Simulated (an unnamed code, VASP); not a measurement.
TiO2 in VASP and in the unnamed code

```xyz
3
Lattice="1.5661 0.9042 4.5149 -1.5661 0.9042 4.5149 0.0000 -1.8084 4.5149" Properties=species:S:1:pos:R:3 pbc="T T T"
Ti    0.0000    0.0000    0.0000
O     0.0000    0.0000    8.1506
O     0.0000    0.0000    5.3940
```

Alike in both runs: task single point; functional PBE; dispersion D3(BJ); k mesh 12 × 12 × 12; occupations gaussian, width 0.05 eV; no spin polarisation; Hubbard terms Ti d U = 4.0 eV.

|  | VASP | unnamed code |
| --- | --- | --- |
| version | VASP 6.6.1 | unnamed code |
| potentials or method | VASP PAW PBE potentials, release 64 (Ti_sv, O) | scalar-relativistic, plane waves, PAW |
| plane-wave cutoff (eV) | 520 | 520 |
| valence electrons in the cell | 24 | 24 |

```csv
,VASP,unnamed code,unnamed code less VASP
gap on the k mesh at the Fermi level (eV),2.55,2.50,-0.051
least direct gap on the mesh (eV),2.86,2.81,-0.053
pressure (GPa),-4.2,-7.3,-3.05
"traceless stress, the component that is largest in VASP (GPa)",11.85,12.66,+0.810
rms of the force components (eV/Å),0.262,0.109,-0.1534
```

The programs project onto different local orbitals, so the same U acts differently, and such runs can settle in different states. Atom by atom the forces differ by 0.153 eV/Å (rms over components).

Cost of the runs:

|  | VASP | unnamed code |
| --- | --- | --- |
| wall time | not given | 30 s |
| run on | 1 core | 1 thread |
| processor | Intel Xeon 6975P-C (Granite Rapids) | Arm Neoverse N1 |
| launch command | `mpirun -np 1 vasp_std > vasp.out` | `dft run input.yaml --threads 1 --pin off --max-ram 2048MiB --backend cpu --events-out ev --progress --plain --runs-dir out` |

Each run was timed once on a shared host, so it is rough. A time includes anything else that the run computed. The unnamed code was a development build.
